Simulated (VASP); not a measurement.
# HfO2 (Fm-3m) in VASP: further runs, part 2 of 2

VASP 6.6.1. Earlier steps stand in the parts before.

### 3 Single point, PBE

This run uses another cell than the first one, of 11.04 Å³/atom.

Contents of INCAR:

```
  PREC = Accurate
  ENCUT = 600
  EDIFF = 1E-6
  ISMEAR = 0
  SIGMA = 0.05
  LREAL = False
  LASPH = True
  NELM = 120
  ALGO = Normal
  ISIF = 2
  LWAVE = False
  LCHARG = True
  GGA = PE
  LELF = True
  LVHAR = True
  NBANDS = 18
  GGA_COMPAT = False
```

Contents of KPOINTS:

```
regular mesh
0
Gamma
  7 7 7
```

Contents of POSCAR:

```
HfO2
1.0
    3.6043108904      0.0000000000      0.0000000000
    1.8021554452      3.1214247942      0.0000000000
    1.8021554452      1.0404749314      2.9429075186
Hf O
1 2
Direct
    0.0000000000      0.0000000000      0.0000000000
    0.2500000000      0.2500000000      0.2500000000
    0.7500000000      0.7500000000      0.7500000000
```

Potentials or basis: VASP PAW PBE potentials, release 64 (Hf_pv, O).

The run is started by

```
cat potpaw_PBE.64/Hf_pv/POTCAR potpaw_PBE.64/O/POTCAR > POTCAR
mpirun -np 1 vasp_std > vasp.out
```

OUTCAR:

```text
PREC = Accurate
   ENCUT = 600
   EDIFF = 1E-6
   ISMEAR = 0
   LREAL = False
   LASPH = True
   NELM = 120
   ISIF = 2
   GGA = PE

 ion  position               nearest neighbor table
   1  0.000  0.000  0.000-   3 2.21   2 2.21   2 2.21   3 2.21   3 2.21   2 2.21   3 2.21   2 2.21

   2  0.250  0.250  0.250-   1 2.21   1 2.21   1 2.21   1 2.21
   3  0.750  0.750  0.750-   1 2.21   1 2.21   1 2.21   1 2.21

  LATTYP: Found a face centered cubic cell.
 ALAT       =     5.0972653442

  Lattice vectors:

 A1 = (   3.6043108904,   0.0000000000,   0.0000000000)
 A2 = (   1.8021554452,   3.1214247942,   0.0000000000)
 A3 = (   1.8021554452,   1.0404749314,   2.9429075186)

Analysis of symmetry for initial positions (statically):
=====================================================================
 Subroutine PRICEL returns:
 Original cell was already a primitive cell.

 Routine SETGRP: Setting up the symmetry group for a
 face centered cubic supercell.

 Subroutine GETGRP returns: Found 48 space group operations
 (whereof 48 operations were pure point group operations)
 out of a pool of 48 trial point group operations.

The static configuration has the point symmetry O_h .

Analysis of symmetry for dynamics (positions and initial velocities):
=====================================================================
 Subroutine PRICEL returns:
 Original cell was already a primitive cell.

 Routine SETGRP: Setting up the symmetry group for a
 face centered cubic supercell.

 Subroutine GETGRP returns: Found 48 space group operations
 (whereof 48 operations were pure point group operations)
 out of a pool of 48 trial point group operations.

The dynamic configuration has the point symmetry O_h .

 Subroutine INISYM returns: Found 48 space group operations
 (whereof 48 operations are pure point group operations),
 and found     1 'primitive' translations

----------------------------------------------------------------------------------------

                                     Primitive cell

  volume of cell :      33.1094

  direct lattice vectors                    reciprocal lattice vectors
     3.604310890  0.000000000  0.000000000     0.277445545 -0.160183260 -0.113266670
     1.802155445  3.121424794  0.000000000     0.000000000  0.320366520 -0.113266670
     1.802155445  1.040474931  2.942907519     0.000000000  0.000000000  0.339800009

  length of vectors
     3.604310890  3.604310890  3.604310890     0.339800009  0.339800009  0.339800009

  position of ions in fractional coordinates (direct lattice)
     0.000000000  0.000000000  0.000000000
     0.250000000  0.250000000  0.250000000
     0.750000000  0.750000000  0.750000000

  ion indices of the primitive-cell ions
   primitive index   ion index
                 1           1
                 2           2
                 3           3

----------------------------------------------------------------------------------------

 KPOINTS: regular mesh

Automatic generation of k-mesh.
 Grid dimensions read from file:
 generate k-points for:    7    7    7

 Generating k-lattice:

  Cartesian coordinates                     Fractional coordinates (reciprocal lattice)
     0.039635078 -0.022883323 -0.016180953     0.142857143  0.000000000  0.000000000
     0.000000000  0.045766646 -0.016180953     0.000000000  0.142857143  0.000000000
     0.000000000  0.000000000  0.048542858     0.000000000  0.000000000  0.142857143

  Length of vectors
     0.048542858  0.048542858  0.048542858

  Shift w.r.t. Gamma in fractional coordinates (k-lattice)
     0.000000000  0.000000000  0.000000000

 Subroutine IBZKPT returns following result:
 ===========================================

 Found     20 irreducible k-points:

 Following reciprocal coordinates:
            Coordinates               Weight
  0.000000  0.000000  0.000000      1.000000
  0.142857 -0.000000 -0.000000      8.000000
  0.285714 -0.000000 -0.000000      8.000000
  0.428571 -0.000000 -0.000000      8.000000
  0.142857  0.142857  0.000000      6.000000
  0.285714  0.142857 -0.000000     24.000000
[... 12 lines left out ...]
 -0.428571  0.428571  0.142857     24.000000
 -0.285714  0.428571  0.142857     24.000000
   k-points           NKPTS =     20   k-points in BZ     NKDIM =     20   number of bands    NBANDS=     18
   number of dos      NEDOS =    301   number of ions     NIONS =      3
   total plane-waves  NPLWV =  27000
   dimension x,y,z NGX =    30 NGY =   30 NGZ =   30
   dimension x,y,z NGXF=    60 NGYF=   60 NGZF=   60
   ions per type =               1   2
   NGX,Y,Z   is equivalent  to a cutoff of  13.84, 13.84, 13.84 a.u.
   NGXF,Y,Z  is equivalent  to a cutoff of  27.67, 27.67, 27.67 a.u.
 SYSTEM =  unknown system
   PREC   = accura    normal or accurate (medium, high low for compatibility)
   ISTART =      0    job   : 0-new  1-cont  2-samecut
   ICHARG =      2    charge: 1-file 2-atom 10-const
   ISPIN  =      1    spin polarized calculation?
   LNONCOLLINEAR =      F non collinear calculations
   LSORBIT =      F    spin-orbit coupling
   LASPH  =      T    aspherical Exc in radial PAW
   ENCUT  =  600.0 eV  44.10 Ry    6.64 a.u.   7.20  7.20  7.20*2*pi/ulx,y,z
   NELM   =    120;   NELMIN=  2; NELMDL= -5     # of ELM steps
   EDIFF  = 0.1E-05   stopping-criterion for ELM
   LREAL  =      F    real-space projection
   EDIFFG = 0.1E-04   stopping-criterion for IOM
   NSW    =      0    number of steps for IOM
   IBRION =     -1    ionic relax: 0-MD 1-quasi-New 2-CG
   NFREE  =      0    steps in history (QN), initial steepest desc. (CG)
   ISIF   =      2    stress and relaxation
   ISYM   =      2    0-nonsym 1-usesym 2-fastsym
   POTIM  = 0.5000    time-step for ionic-motion
   TEBEG  =    0.0;   TEEND  =   0.0 temperature during run
   PSTRESS=    0.0 pullay stress
   NELECT =      22.0000    total number of electrons
   NUPDOWN=      -1.0000    fix difference up-down
   EMIN   =  10.00;   EMAX   =-10.00  energy-range for DOS
   EFERMI =   0.00;   METHOD = LEGACY
   ISMEAR =     0;   SIGMA  =   0.05  broadening in eV -4-tet -1-fermi 0-gaus
   EFERMI_NEDOS =   21; number of points for ismear=-14 and -15
   IALGO  =     38    algorithm
   IMIX   =      4    mixing-type and parameters
     AMIX     =   0.40;   BMIX     =  1.00
     AMIX_MAG =   1.60;   BMIX_MAG =  1.00
  volume/ion in A,a.u.               =      11.04        74.48
  Fermi-wavevector in a.u.,A,eV,Ry     =   1.428560  2.699587 27.766547  2.040784
  Thomas-Fermi vector in A             =   2.548609
   LORBIT       =      0    0 simple, 1 ext, 2 COOP (PROOUT), +10 PAW based schemes
   GGA     = PE    functional components
   LHFCALC =     F    Hartree Fock is set to
   AEXX    =    0.0000 exact exchange contribution
   IVDW    =     0    specifies the selected vdW correction
   LEPSILON=     F    determine dielectric tensor
   LRPA    =     F    only Hartree local field effects (RPA)
 non-spin polarized calculation
 Gauss-broadening in eV      SIGMA  =   0.05
  energy-cutoff  :      600.00
  volume of cell :       33.11
 maximum number of plane-waves:      1117
 NGX is ok and might be reduce to    30
   NGX = 15   NGY = 15   NGZ = 15

 number of electron      21.9999994 magnetization

 Free energy of the ion-electron system (eV)
  ---------------------------------------------------
  ext. energy  EPLUGINS =         0.00000000
  ---------------------------------------------------
  free energy    TOTEN  =       -30.24893464 eV

  energy without entropy =      -30.24893464  energy(sigma->0) =      -30.24893464

 E-fermi :   4.2788     XC(G=0): -11.7525

 val. band max:        4.0517496039   @ k =  -0.4286   0.4286   0.0000
 cond. band min:       7.9829398123   @ k =   0.0000   0.0000   0.0000
 fundamental gap:      3.9311902084
 Fermi energy:         4.2787715631

 k-point     1 :       0.0000    0.0000    0.0000
  band No.  band energies     occupation
      1     -25.6207      2.00000
      2     -25.6207      2.00000
      3     -25.6207      2.00000
      4     -14.4912      2.00000
      5     -11.5394      2.00000
      6      -1.1039      2.00000
[... 10 lines left out ...]
     17      14.3602      0.00000
     18      17.5372      0.00000
[... 379 lines left out ...]
 k-point    20 :      -0.2857    0.4286    0.1429
  band No.  band energies     occupation
      1     -25.9152      2.00000
      2     -25.8701      2.00000
      3     -25.7238      2.00000
      4     -12.6725      2.00000
      5     -12.5447      2.00000
      6      -1.2061      2.00000
[... 10 lines left out ...]
     17      16.5892      0.00000
     18      17.4432      0.00000

------------------------ aborting loop because EDIFF is reached ----------------------------------------

  FORCE on cell =-STRESS in cart. coord.  units (eV):
  Direction    XX          YY          ZZ          XY          YZ          ZX
  --------------------------------------------------------------------------------------
  -------------------------------------------------------------------------------------
  Total       -0.7888410     -0.7888410     -0.7888410      0.0000000      0.0000000      0.0000000
  in kB      -38.1723019    -38.1723019    -38.1723019      0.0000000      0.0000000      0.0000000
  external PRESSURE =     -38.1723019 kB  Pullay stress =       0.0000000 kB

 VOLUME and BASIS-vectors are now :
 -----------------------------------------------------------------------------
  energy-cutoff  :      600.00
  volume of cell :       33.11
      direct lattice vectors                 reciprocal lattice vectors
     3.604310890  0.000000000  0.000000000     0.277445545 -0.160183260 -0.113266670
     1.802155445  3.121424794  0.000000000     0.000000000  0.320366520 -0.113266670
     1.802155445  1.040474931  2.942907519     0.000000000  0.000000000  0.339800009

 POSITION                                       TOTAL-FORCE (eV/Angst)
 -----------------------------------------------------------------------------------
      0.00000      0.00000      0.00000         0.000000     -0.000000      0.000000
      1.80216      1.04047      0.73573         0.000000      0.000000      0.000000
      5.40647      3.12142      2.20718        -0.000000      0.000000     -0.000000
 -----------------------------------------------------------------------------------
    total drift:                               -0.000000      0.000000     -0.000000

  FREE ENERGIE OF THE ION-ELECTRON SYSTEM (eV)
  ---------------------------------------------------
  free  energy   TOTEN  =       -30.2489346425 eV

  energy  without entropy=      -30.2489346425  energy(sigma->0) =      -30.24893464
```

OSZICAR:

```text
N       E                     dE             d eps       ncg     rms          rms(c)
DAV:   1     0.101906812176E+03    0.10191E+03   -0.13790E+04   720   0.136E+03
DAV:   2    -0.314059527975E+02   -0.13331E+03   -0.12818E+03   924   0.305E+02
DAV:   3    -0.360267169080E+02   -0.46208E+01   -0.46037E+01   862   0.499E+01
DAV:   4    -0.360536929109E+02   -0.26976E-01   -0.26968E-01   874   0.414E+00
DAV:   5    -0.360538628433E+02   -0.16993E-03   -0.16993E-03   836   0.317E-01    0.463E+01
DAV:   6    -0.303923719466E+02    0.56615E+01   -0.20521E+01   738   0.322E+01    0.406E+01
DAV:   7    -0.302897724812E+02    0.10260E+00   -0.68087E-01   812   0.682E+00    0.287E+01
DAV:   8    -0.302734980261E+02    0.16274E-01   -0.32436E-01   772   0.519E+00    0.986E+00
DAV:   9    -0.302486081048E+02    0.24890E-01   -0.73148E-02   760   0.231E+00    0.270E+00
DAV:  10    -0.302488855546E+02   -0.27745E-03   -0.36294E-03   824   0.452E-01    0.156E-01
DAV:  11    -0.302489196277E+02   -0.34073E-04   -0.18887E-04   808   0.117E-01    0.218E-01
DAV:  12    -0.302489336995E+02   -0.14072E-04   -0.41106E-05   782   0.429E-02    0.129E-02
DAV:  13    -0.302489346425E+02   -0.94305E-06   -0.14430E-06   728   0.907E-03
   1 F= -.30248935E+02 E0= -.30248935E+02  d E =-.109912E-11
```

Run time: 21 s. Hardware: 1 thread of Intel Xeon 8481C, shared host; peak memory 0.17 GiB.

What came out:

| Item | Value |
| --- | --- |
| Free energy | -30.2489 eV |
| Pressure | -3.8 GPa |
| Band gap on the k mesh | 3.93 eV (least direct gap 4.11 eV) |

Caveat: the cell stands under tension; spin-orbit coupling is left out, which moves the levels of the heavy elements; an odd mesh through Γ misses points on the zone boundary, where band edges can lie. A hybrid or GW would open this gap; PBE tends to underestimate it.
